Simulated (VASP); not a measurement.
Mg3Se4, 7 atoms in the cell. The structure is hexagonal, space group P6/mmm (No. 191). The conventional cell has a = 5.787 Å, b = 5.787 Å, c = 10.396 Å, α = 90.00°, β = 90.00°, γ = 120.00°. Mg (site symmetry mmm) has 2 Se at 2.89 Å and 4 Mg at 2.89 Å within 3.8 Å. Se (site symmetry 6mm) has 2 Se at 2.40 to 2.80 Å within 3.2 Å. Within 3.2 Å of Se (site symmetry 6/mmm) lie 2 Se at 2.40 Å. Within 3.7 Å of Se (site symmetry 6/mmm) lie 2 Se at 2.80 Å and 6 Mg at 2.89 Å. The cell was generated, and may not be a known phase.

| Item | Value |
| --- | --- |
| Program | VASP 6.6.1 |
| Task | single point |
| Functional | PBE |
| Potentials or basis | VASP PAW PBE potentials, release 64 (Mg, Se) |
| Cutoff | 600 eV |
| k mesh | 4 × 4 × 2 |
| Occupations | gaussian, width 0.2 eV |
| Spin | no spin polarisation |
| Dipole correction | no |
| Further INCAR settings | ALGO = Normal; EDIFF = 1e-06; NBANDS = 24 |

Potentials or basis: VASP PAW PBE potentials, release 64 (Mg, Se).

The run is started by

```bash
$ cat potpaw_PBE.64/Mg/POTCAR potpaw_PBE.64/Se/POTCAR > POTCAR
$ mpirun -np 1 vasp_std > vasp.out
```

Hardware: 1 thread of Intel(R) Xeon(R) Processor (Emerald Rapids), with other jobs on the host.

Problem. How long does it take, and how much memory?

Solution. Run time: 74 s on 1 thread of Intel(R) Xeon(R) Processor (Emerald Rapids) (shared host), peak memory 0.44 GiB. Counts: scf iterations 15, k points 8.
